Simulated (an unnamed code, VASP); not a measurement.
# B17N18 in VASP and in the unnamed code

```
B N
1.0
     3.76827   -6.52684    0.00000
    -7.53654    0.00000    0.00000
     0.00000    0.00000   -8.34316
B N
17 18
Direct
  0.11325 0.55655 0.74974
  0.77663 0.55648 0.74974
  0.44150 0.22130 0.74970
  0.11333 0.22163 0.74971
  0.77709 0.22093 0.74968
  0.44146 0.88486 0.74959
  0.11033 0.88762 0.74968
  0.77641 0.88474 0.74959
  0.55572 0.44484 0.24963
  0.22270 0.44484 0.24963
  0.88921 0.44483 0.24962
  0.55573 0.11136 0.24963
  0.22257 0.11156 0.24963
  0.88921 0.11136 0.24963
  0.55572 0.77786 0.24963
  0.22257 0.77800 0.24963
  0.88901 0.77800 0.24963
  0.44472 0.55585 0.24963
  0.11138 0.55585 0.24962
  0.77805 0.55585 0.24962
  0.44471 0.22251 0.24963
  0.11138 0.22251 0.24963
  0.77805 0.22252 0.24962
  0.44471 0.88918 0.24962
  0.11138 0.88918 0.24963
  0.77805 0.88918 0.24962
  0.56112 0.43672 0.74980
  0.20940 0.43723 0.74982
  0.88799 0.44268 0.74973
  0.55530 0.11002 0.74965
  0.22071 0.10826 0.74967
  0.88794 0.11009 0.74966
  0.56079 0.78880 0.74939
  0.22066 0.77733 0.74969
  0.88967 0.77725 0.74969
```

Alike in both runs: functional PBE; k mesh 2 × 2 × 2; occupations gaussian, width 0.01 eV; collinear spin.

The unnamed code relaxed the structure, and its values are those at the end. VASP's run is a single point on that final structure, the one shown.

|  | VASP | unnamed code |
| --- | --- | --- |
| version | VASP 6.6.1 | unnamed code |
| potentials or method | VASP PAW PBE potentials, release 64 (B, N) | scalar-relativistic, plane waves, PAW |
| plane-wave cutoff (eV) | 520 | 420 |
| valence electrons in the cell | 141 | 141 |

```csv
,VASP,unnamed code,unnamed code less VASP
gap on the k mesh at the Fermi level (eV),none,none,-
rms of the force components (eV/Å),0.003,0.001,-0.0017
net moment per atom (μB),0.06,0.06,0.000
size of the moment on the site where the two differ most (μB),0.42,0.30,-0.116
```

Site moments also hang on the region over which each program counts them. A gap of «none» marks a metal or a gap that the smearing closes.

The k mesh is coarse, so the values compare programs but aren't converged.

Run times:

|  | VASP | unnamed code |
| --- | --- | --- |
| wall time | not given | 163 s |
| run on | 4 cores (one MPI rank each) | 4 threads |
| processor | Intel Xeon Platinum 8259CL (Skylake/Cascade Lake) | Arm Neoverse V1 |
| launch command | `mpirun -np 4 vasp_std > vasp.out` | `dft run input.yaml --threads 4 --pin off --max-ram 10240MiB --backend cpu --events-out ev --progress --plain --runs-dir out` |

Each run was timed once on a host shared with other jobs, which can slow it. The unnamed code's time covers its whole relaxation, of 6 steps. The unnamed code was a development build.
